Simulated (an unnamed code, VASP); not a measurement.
**CsGe3Cl in VASP and in the unnamed code**

```xyz
5
Lattice="5.3417 0.0000 0.0000 0.0000 5.3417 0.0000 0.0000 0.0000 5.3417" Properties=species:S:1:pos:R:3 pbc="T T T"
Cs    0.0000    0.0000    0.0000
Ge    0.0000    2.6709    2.6709
Ge    2.6709    0.0000    2.6709
Ge    2.6709    2.6709    0.0000
Cl    2.6709    2.6709    2.6709
```

Change from the starting cell: species swapped into the ScRu3C type (Pm-3m, No. 221).

Alike in both runs: functional PBE; k mesh 4 × 4 × 4; occupations gaussian, width 0.1 eV; no spin polarisation.

The unnamed code relaxed the structure, and its values are those at the end. VASP's run is a single point on that final structure, the one shown.

|  | VASP | unnamed code |
| --- | --- | --- |
| version | VASP 6.6.1 | unnamed code |
| potentials or method | VASP PAW PBE potentials, release 64 (Cs_sv, Ge_d, Cl) | scalar-relativistic, plane waves, PAW |
| plane-wave cutoff (eV) | 520 | 420 |
| valence electrons in the cell | 58 | 58 |

```tsv
	VASP	unnamed code	unnamed code less VASP
gap on the k mesh at the Fermi level (eV)	none	none	-
pressure (GPa)	0.4	0.4	-0.02
```

A gap of «none» marks a metal or a gap that the smearing closes.

Neither program's run includes spin-orbit coupling.

Cost of the runs:

|  | VASP | unnamed code |
| --- | --- | --- |
| wall time | not given | 6.8 s |
| run on | 1 core | 1 thread |
| processor | AMD EPYC 7R43 (Zen 3) | AMD EPYC 9R14 (Zen 4) |
| launch command | `mpirun -np 1 vasp_std > vasp.out` | `dft run input.yaml --threads 1 --pin off --max-ram 2560MiB --backend cpu --events-out ev --progress --plain --runs-dir out` |

Each run was timed once on a shared host, so it is rough. The unnamed code's time covers its whole relaxation, of 4 steps. The unnamed code was a development build. These times show the scale of the cost.
